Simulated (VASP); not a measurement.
# Ge (Fddd) in VASP: further runs

Ge is run at these levels: PBEsol; tasks: single point.

Everything below comes from runs of VASP 6.6.1. Logs are shortened: lines on timing, memory, paths and dates and some standing lists are left out, and cuts for length are marked.

## (1) The cell of the first run

It takes space group Fddd (No. 70, orthorhombic). The conventional cell has a = 5.375 Å, b = 5.658 Å, c = 5.940 Å, α = 90.00°, β = 90.00°, γ = 90.00°. Within 3.2 Å of Ge (site symmetry 222) lie 4 Ge at 2.45 Å.

## (2) Single point, PBEsol (strain -0.0500 x Voigt [1, -1, 0, 0, 0, 0])

Contents of INCAR:

```
ALGO = Normal
EDIFF = 1E-7
ENCUT = 520
GGA = PS
ISIF = 2
ISMEAR = 0
LASPH = T
LCHARG = T
LELF = T
LREAL = F
LVHAR = T
LWAVE = F
NBANDS = 21
NELM = 80
PREC = Accurate
SIGMA = 0.15
```

Contents of KPOINTS:

```
k-points
0
Gamma
  14 14 14
```

Contents of POSCAR:

```
Ge
1.0
    0.0000000000      2.9702085000      2.8287700000
    2.6873315000      0.0000000000      2.8287700000
    2.6873315000      2.9702085000      0.0000000000
Ge
2
Direct
    0.5000000000      0.5000000000      0.5000000000
    0.7500000000      0.7500000000      0.7500000000
```

Potentials or basis: VASP PAW PBE potentials, release 64 (Ge_d).

On the command line:

```
$ cat potpaw_PBE.64/Ge_d/POTCAR > POTCAR
$ mpirun -np 1 vasp_std > vasp.out
```

OUTCAR:

```text
EDIFF = 1E-7
   ENCUT = 520
   GGA = PS
   ISIF = 2
   ISMEAR = 0
   LASPH = T
   LREAL = F
   NELM = 80
   PREC = Accurate

 ion  position               nearest neighbor table
   1  0.500  0.500  0.500-   2 2.45   2 2.45   2 2.45   2 2.45
   2  0.750  0.750  0.750-   1 2.45   1 2.45   1 2.45   1 2.45

  LATTYP: Found a face centered orthorhombic cell.
 ALAT       =     5.3746630000
 B/A-ratio  =     1.0526315789
 C/A-ratio  =     1.1052631579

  Lattice vectors:

 A1 = (   0.0000000000,   2.9702085000,  -2.8287700000)
 A2 = (   2.6873315000,   2.9702085000,   0.0000000000)
 A3 = (   2.6873315000,   0.0000000000,  -2.8287700000)

Analysis of symmetry for initial positions (statically):
=====================================================================
 Subroutine PRICEL returns:
 Original cell was already a primitive cell.

 Routine SETGRP: Setting up the symmetry group for a
 face centered orthorhombic supercell.

 Subroutine GETGRP returns: Found  8 space group operations
 (whereof  4 operations were pure point group operations)
 out of a pool of  8 trial point group operations.

The static configuration has the point symmetry D_2 .
 The point group associated with its full space group is D_2h.

Analysis of symmetry for dynamics (positions and initial velocities):
=====================================================================
 Subroutine PRICEL returns:
 Original cell was already a primitive cell.

 Routine SETGRP: Setting up the symmetry group for a
 face centered orthorhombic supercell.

 Subroutine GETGRP returns: Found  8 space group operations
 (whereof  4 operations were pure point group operations)
 out of a pool of  8 trial point group operations.

The dynamic configuration has the point symmetry D_2 .
 The point group associated with its full space group is D_2h.

 Subroutine INISYM returns: Found  8 space group operations
 (whereof  4 operations are pure point group operations),
 and found     1 'primitive' translations

----------------------------------------------------------------------------------------

                                     Primitive cell

  volume of cell :      45.1581

  direct lattice vectors                    reciprocal lattice vectors
     0.000000000  2.970208500  2.828770000    -0.186058177  0.168338351  0.176755268
     2.687331500  0.000000000  2.828770000     0.186058177 -0.168338351  0.176755268
     2.687331500  2.970208500  0.000000000     0.186058177  0.168338351 -0.176755268

  length of vectors
     4.101716500  3.901754772  4.005482383     0.306916716  0.306916716  0.306916716

  position of ions in fractional coordinates (direct lattice)
     0.500000000  0.500000000  0.500000000
     0.750000000  0.750000000  0.750000000

  ion indices of the primitive-cell ions
   primitive index   ion index
                 1           1
                 2           2

----------------------------------------------------------------------------------------

 KPOINTS: k-points

Automatic generation of k-mesh.
 Grid dimensions read from file:
 generate k-points for:   14   14   14

 Generating k-lattice:

  Cartesian coordinates                     Fractional coordinates (reciprocal lattice)
    -0.013289870  0.012024168  0.012625376     0.071428571  0.000000000  0.000000000
     0.013289870 -0.012024168  0.012625376     0.000000000  0.071428571  0.000000000
     0.013289870  0.012024168 -0.012625376     0.000000000  0.000000000  0.071428571

  Length of vectors
     0.021922623  0.021922623  0.021922623

  Shift w.r.t. Gamma in fractional coordinates (k-lattice)
     0.000000000  0.000000000  0.000000000

 Subroutine IBZKPT returns following result:
 ===========================================

 Found    428 irreducible k-points:

 Following reciprocal coordinates:
            Coordinates               Weight
  0.000000  0.000000  0.000000      1.000000
  0.071429  0.000000 -0.000000      8.000000
  0.142857  0.000000  0.000000      8.000000
  0.214286  0.000000 -0.000000      8.000000
  0.285714  0.000000 -0.000000      8.000000
  0.357143  0.000000  0.000000      8.000000
[... 16 lines left out ...]
  0.214286  0.142857  0.000000      8.000000
  0.285714  0.142857 -0.000000      8.000000
 [... further k-points ...]
   k-points           NKPTS =    428   k-points in BZ     NKDIM =    428   number of bands    NBANDS=     21
   number of dos      NEDOS =    301   number of ions     NIONS =      2
   total plane-waves  NPLWV =  28800
   dimension x,y,z NGX =    32 NGY =   30 NGZ =   30
   dimension x,y,z NGXF=    64 NGYF=   60 NGZF=   60
   ions per type =               2
   NGX,Y,Z   is equivalent  to a cutoff of  12.97, 12.78, 12.45 a.u.
   NGXF,Y,Z  is equivalent  to a cutoff of  25.94, 25.56, 24.90 a.u.
 SYSTEM =  unknown system
   PREC   = accura    normal or accurate (medium, high low for compatibility)
   ISTART =      0    job   : 0-new  1-cont  2-samecut
   ICHARG =      2    charge: 1-file 2-atom 10-const
   ISPIN  =      1    spin polarized calculation?
   LNONCOLLINEAR =      F non collinear calculations
   LSORBIT =      F    spin-orbit coupling
   LASPH  =      T    aspherical Exc in radial PAW
   ENCUT  =  520.0 eV  38.22 Ry    6.18 a.u.   7.63  7.25  7.45*2*pi/ulx,y,z
   NELM   =     80;   NELMIN=  2; NELMDL= -5     # of ELM steps
   EDIFF  = 0.1E-06   stopping-criterion for ELM
   LREAL  =      F    real-space projection
   EDIFFG = 0.1E-05   stopping-criterion for IOM
   NSW    =      0    number of steps for IOM
   IBRION =     -1    ionic relax: 0-MD 1-quasi-New 2-CG
   NFREE  =      0    steps in history (QN), initial steepest desc. (CG)
   ISIF   =      2    stress and relaxation
   ISYM   =      2    0-nonsym 1-usesym 2-fastsym
   POTIM  = 0.5000    time-step for ionic-motion
   TEBEG  =    0.0;   TEEND  =   0.0 temperature during run
   PSTRESS=    0.0 pullay stress
   NELECT =      28.0000    total number of electrons
   NUPDOWN=      -1.0000    fix difference up-down
   EMIN   =  10.00;   EMAX   =-10.00  energy-range for DOS
   EFERMI =   0.00;   METHOD = LEGACY
   ISMEAR =     0;   SIGMA  =   0.15  broadening in eV -4-tet -1-fermi 0-gaus
   EFERMI_NEDOS =   21; number of points for ismear=-14 and -15
   IALGO  =     38    algorithm
   IMIX   =      4    mixing-type and parameters
     AMIX     =   0.40;   BMIX     =  1.00
     AMIX_MAG =   1.60;   BMIX_MAG =  1.00
  volume/ion in A,a.u.               =      22.58       152.37
  Fermi-wavevector in a.u.,A,eV,Ry     =   1.395990  2.638038 26.514863  1.948787
  Thomas-Fermi vector in A             =   2.519388
   LORBIT       =      0    0 simple, 1 ext, 2 COOP (PROOUT), +10 PAW based schemes
   GGA     = PS    functional components
   LHFCALC =     F    Hartree Fock is set to
   AEXX    =    0.0000 exact exchange contribution
   IVDW    =     0    specifies the selected vdW correction
   LEPSILON=     F    determine dielectric tensor
   LRPA    =     F    only Hartree local field effects (RPA)
 non-spin polarized calculation
 Gauss-broadening in eV      SIGMA  =   0.15
  energy-cutoff  :      520.00
  volume of cell :       45.16
 maximum number of plane-waves:      1233
   NGX = 15   NGY = 15   NGZ = 15

 number of electron      28.0000007 magnetization

 Free energy of the ion-electron system (eV)
  ---------------------------------------------------
  ext. energy  EPLUGINS =         0.00000000
  ---------------------------------------------------
  free energy    TOTEN  =        -9.82396558 eV

  energy without entropy =       -9.82261694  energy(sigma->0) =       -9.82329126

 E-fermi :   4.9448     XC(G=0): -10.1505

 val. band max:        4.9419657586   @ k =   0.0000   0.3571   0.3571
 cond. band min:       4.9922520046   @ k =   0.0714   0.0000  -0.0000
 fundamental gap:      0.0502862459
 Fermi energy:         4.9447860051

 k-point     1 :       0.0000    0.0000    0.0000
  band No.  band energies     occupation
      1     -19.8916      2.00000
      2     -19.8775      2.00000
      3     -19.8671      2.00000
      4     -19.8463      2.00000
      5     -19.8379      2.00000
      6     -19.6532      2.00000
[... 13 lines left out ...]
     20      13.4323      0.00000
     21      14.4783      0.00000

 k-point     2 :       0.0714    0.0000   -0.0000
  band No.  band energies     occupation
      1     -19.8929      2.00000
      2     -19.8794      2.00000
      3     -19.8707      2.00000
      4     -19.8407      2.00000
      5     -19.8337      2.00000
      6     -19.6554      2.00000
[... 13 lines left out ...]
     20      13.0660      0.00000
     21      14.3147      0.00000

 k-point     3 :       0.1429    0.0000    0.0000
  band No.  band energies     occupation
      1     -19.8972      2.00000
      2     -19.8827      2.00000
      3     -19.8747      2.00000
      4     -19.8299      2.00000
      5     -19.8243      2.00000
      6     -19.6613      2.00000
[... 13 lines left out ...]
     20      12.7651      0.00000
     21      13.7120      0.00000

 k-point     4 :       0.2143    0.0000   -0.0000
  band No.  band energies     occupation
      1     -19.9031      2.00000
      2     -19.8864      2.00000
      3     -19.8743      2.00000
      4     -19.8191      2.00000
      5     -19.8142      2.00000
      6     -19.6688      2.00000
[... 13 lines left out ...]
     20      13.0067      0.00000
     21      13.6277      0.00000

 k-point     5 :       0.2857    0.0000   -0.0000
  band No.  band energies     occupation
      1     -19.9084      2.00000
      2     -19.8890      2.00000
      3     -19.8717      2.00000
      4     -19.8104      2.00000
      5     -19.8057      2.00000
      6     -19.6755      2.00000
[... 13 lines left out ...]
     20      13.4190      0.00000
     21      13.7440      0.00000
[... 382 lines left out ...]
     20      12.5595      0.00000
     21      14.4230      0.00000

 k-point    22 :       0.1429    0.1429    0.0000
  band No.  band energies     occupation
      1     -19.8979      2.00000
      2     -19.8870      2.00000
      3     -19.8748      2.00000
      4     -19.8324      2.00000
      5     -19.8101      2.00000
      6     -19.6793      2.00000
[... 13 lines left out ...]
     20      12.7071      0.00000
     21      14.2095      0.00000

 k-point    23 :       0.2143    0.1429    0.0000
  band No.  band energies     occupation
      1     -19.9032      2.00000
      2     -19.8866      2.00000
      3     -19.8782      2.00000
      4     -19.8240      2.00000
      5     -19.7983      2.00000
      6     -19.6925      2.00000
[... 13 lines left out ...]
     20      13.4539      0.00000
     21      14.2298      0.00000

 k-point    24 :       0.2857    0.1429   -0.0000
  band No.  band energies     occupation
      1     -19.9103      2.00000
      2     -19.8887      2.00000
      3     -19.8749      2.00000
      4     -19.8136      2.00000
      5     -19.7879      2.00000
      6     -19.7028      2.00000
[... 13 lines left out ...]
     20      13.9459      0.00000
     21      14.6958      0.00000

 [... further k-points ...]

------------------------ aborting loop because EDIFF is reached ----------------------------------------

  FORCE on cell =-STRESS in cart. coord.  units (eV):
  Direction    XX          YY          ZZ          XY          YZ          ZX
  --------------------------------------------------------------------------------------
  -------------------------------------------------------------------------------------
  Total        1.0925850     -0.8467662      0.3722115      0.0000000      0.0000000      0.0000000
  in kB       38.7641259    -30.0426542     13.2057961      0.0000000      0.0000000      0.0000000
  external PRESSURE =       7.3090893 kB  Pullay stress =       0.0000000 kB

 VOLUME and BASIS-vectors are now :
 -----------------------------------------------------------------------------
  energy-cutoff  :      520.00
  volume of cell :       45.16
      direct lattice vectors                 reciprocal lattice vectors
     0.000000000  2.970208500  2.828770000    -0.186058177  0.168338351  0.176755268
     2.687331500  0.000000000  2.828770000     0.186058177 -0.168338351  0.176755268
     2.687331500  2.970208500  0.000000000     0.186058177  0.168338351 -0.176755268

 POSITION                                       TOTAL-FORCE (eV/Angst)
 -----------------------------------------------------------------------------------
      2.68733      2.97021      2.82877        -0.000000      0.000000     -0.000000
      4.03100      4.45531      4.24315         0.000000      0.000000      0.000000
 -----------------------------------------------------------------------------------
    total drift:                               -0.000000     -0.000000      0.000000

  FREE ENERGIE OF THE ION-ELECTRON SYSTEM (eV)
  ---------------------------------------------------
  free  energy   TOTEN  =        -9.8239655807 eV

  energy  without entropy=       -9.8226169389  energy(sigma->0) =       -9.82329126
```

Run time: 5.1 min. Hardware: 1 thread of Intel Xeon Platinum 8259CL at 2.50GHz (Skylake/Cascade Lake), shared host; peak memory 0.42 GiB.

Results:

| Quantity | Value |
| --- | --- |
| Free energy | -9.8240 eV |
| Pressure | 0.7 GPa |
| Band gap on the k mesh | zero (bands 14 and 15 overlap by 0.12 eV) |

Caveat: the cell differs from its parent crystal (strain -0.0500 x Voigt [1, -1, 0, 0, 0, 0]); the stress differs along the axes, from -3 to 4 GPa; semilocal functionals underestimate gaps, and a narrow one can read as zero; the PAW data sets were made with another functional, which shifts forces and pressure a little.

## (3) Single point, PBEsol (strain +0.0375 x Voigt [1, -1, 0, 0, 0, 0])

Contents of INCAR:

```
SYSTEM = Ge
  PREC = Accurate
  ENCUT = 520
  EDIFF = 1E-7
  ISMEAR = 0
  SIGMA = 0.15
  LREAL = .False.
  LASPH = .True.
  NELM = 100
  ALGO = Normal
  ISIF = 2
  LWAVE = .False.
  LCHARG = .False.
  GGA = PS
  NBANDS = 21
```

Contents of KPOINTS:

```
Automatic mesh
0
Gamma
  14 14 14
  0 0 0
```

Contents of POSCAR:

```
Ge
1.0
    0.0000000000      2.7226911250      2.8287700000
    2.9348488750      0.0000000000      2.8287700000
    2.9348488750      2.7226911250      0.0000000000
Ge
2
Direct
    0.5000000000      0.5000000000      0.5000000000
    0.7500000000      0.7500000000      0.7500000000
```

Potentials or basis: VASP PAW PBE potentials, release 64 (Ge_d).

On the command line:

```
$ cat potpaw_PBE.64/Ge_d/POTCAR > POTCAR
$ mpirun -np 1 vasp_std > vasp.out
```

It took 6.1 min on 1 thread of Intel Xeon Platinum 8259CL at 2.50GHz (Skylake/Cascade Lake), shared host; peak memory 0.42 GiB.

Results (log left out):

```yaml
Free_energy: -9.8456 eV
Pressure: 0.7 GPa
Band_gap_on_the_k_mesh: zero (filled and empty bands overlap)
```

Stress tensor (GPa, compression positive):
```
-2.12  0.00  0.00
 0.00  3.13  0.00
 0.00  0.00  1.00
```

Levels at points of the mesh, in eV from the Fermi level:
| k point | band 12 | band 13 | band 14 | band 15 | band 16 | band 17 |
| --- | --- | --- | --- | --- | --- | --- |
| (0.00, 0.00, 0.00) | -0.36 | -0.10 | -0.04 | 0.22 | 2.31 | 2.50 |
| (0.50, 0.00, 0.00) | -7.69 | -1.76 | -1.18 | -0.01 | 3.49 | 3.90 |
| (0.50, 0.50, 0.00) | -8.96 | -3.14 | -3.14 | 0.61 | 0.61 | 9.13 |
| (0.50, 0.00, 0.50) | -8.78 | -3.41 | -3.41 | 0.31 | 0.31 | 9.37 |
| (0.00, 0.50, 0.50) | -9.15 | -2.88 | -2.88 | 0.91 | 0.91 | 9.31 |

Caveat: the cell differs from its parent crystal (strain +0.0375 x Voigt [1, -1, 0, 0, 0, 0]); the stress differs along the axes, from -2 to 3 GPa; semilocal functionals underestimate gaps, and a narrow one can read as zero; the PAW data sets were made with another functional, which shifts forces and pressure a little.

## (4) Single point, PBEsol (strain +0.0250 x Voigt [1, -1, 0, 0, 0, 0])

Contents of INCAR:

```
SYSTEM = Ge
ALGO = Normal
EDIFF = 1E-6
ENCUT = 520
GGA = PS
ISIF = 2
ISMEAR = 0
LASPH = .TRUE.
LCHARG = .FALSE.
LREAL = .FALSE.
LWAVE = .FALSE.
NBANDS = 21
NELM = 60
PREC = Accurate
SIGMA = 0.15
```

Contents of KPOINTS:

```
k-points
0
G
  14 14 14
  0 0 0
```

Contents of POSCAR:

```
Ge
1.0
    0.0000000000      2.7580507500      2.8287700000
    2.8994892500      0.0000000000      2.8287700000
    2.8994892500      2.7580507500      0.0000000000
Ge
2
Direct
    0.5000000000      0.5000000000      0.5000000000
    0.7500000000      0.7500000000      0.7500000000
```

On the command line:

```
$ cat potpaw_PBE.64/Ge_d/POTCAR > POTCAR
$ mpirun -np 1 vasp_std > vasp.out
```

Wall time 4.9 min (1 thread of Intel Xeon Platinum 8259CL at 2.50GHz (Skylake/Cascade Lake), shared host); peak memory 0.42 GiB.

Results (log left out):

| Property | Result |
| --- | --- |
| Free energy | -9.8613 eV |
| Pressure | 0.3 GPa |
| Band gap on the k mesh | 0.08 eV (least direct gap 0.18 eV) |

Stress tensor (GPa, compression positive):
```
-1.54  0.00  0.00
 0.00  2.00  0.00
 0.00  0.00  0.44
```

Levels at points of the mesh, in eV from the valence-band top:
```tsv
k point	band 12	band 13	band 14	band 15	band 16	band 17
(0.00, 0.00, 0.00)	-0.21	-0.03	0.00	0.18	2.41	2.54
(0.50, 0.00, 0.00)	-7.64	-1.61	-1.22	0.08	3.59	3.86
(0.50, 0.50, 0.00)	-8.91	-3.09	-3.09	0.66	0.66	9.34
(0.50, 0.00, 0.50)	-8.79	-3.27	-3.27	0.46	0.46	9.46
(0.00, 0.50, 0.50)	-9.03	-2.92	-2.92	0.86	0.86	9.42
```

Caveat: the cell differs from its parent crystal (strain +0.0250 x Voigt [1, -1, 0, 0, 0, 0]); the PAW data sets were made with another functional, which shifts forces and pressure a little.

## (5) Summary

| cell | gap on the mesh (eV) | pressure (GPa) |
| --- | --- | --- |
| a = 4.102, b = 3.902, c = 4.005 Å, angles 62.5, 57.5, 60.0°, 2 atoms | none | 0.7 |
| a = 3.926, b = 4.076, c = 4.003 Å, angles 58.1, 61.9, 60.0°, 2 atoms | none | 0.7 |
| a = 3.951, b = 4.051, c = 4.002 Å, angles 58.8, 61.2, 60.0°, 2 atoms | 0.08 | 0.3 |

Alike in all rows: task single point; level PBEsol; potentials or basis VASP PAW PBE potentials, release 64 (Ge_d); no spin polarisation; k mesh 14 × 14 × 14; cutoff (eV) 520; smearing gaussian 0.15 eV.

Caveats: the PAW data sets were made with another functional, which shifts forces and pressure a little; semilocal functionals underestimate gaps, and a narrow one can read as zero (at least some runs); the stress differs along the axes, from -3 to 4 GPa (at least some runs); the stress differs along the axes, from -2 to 3 GPa (at least some runs).

Absolute energies hang on the potentials; compare differences alone.

The gap in the log of VASP goes by the Fermi energy; the results here count the filled bands.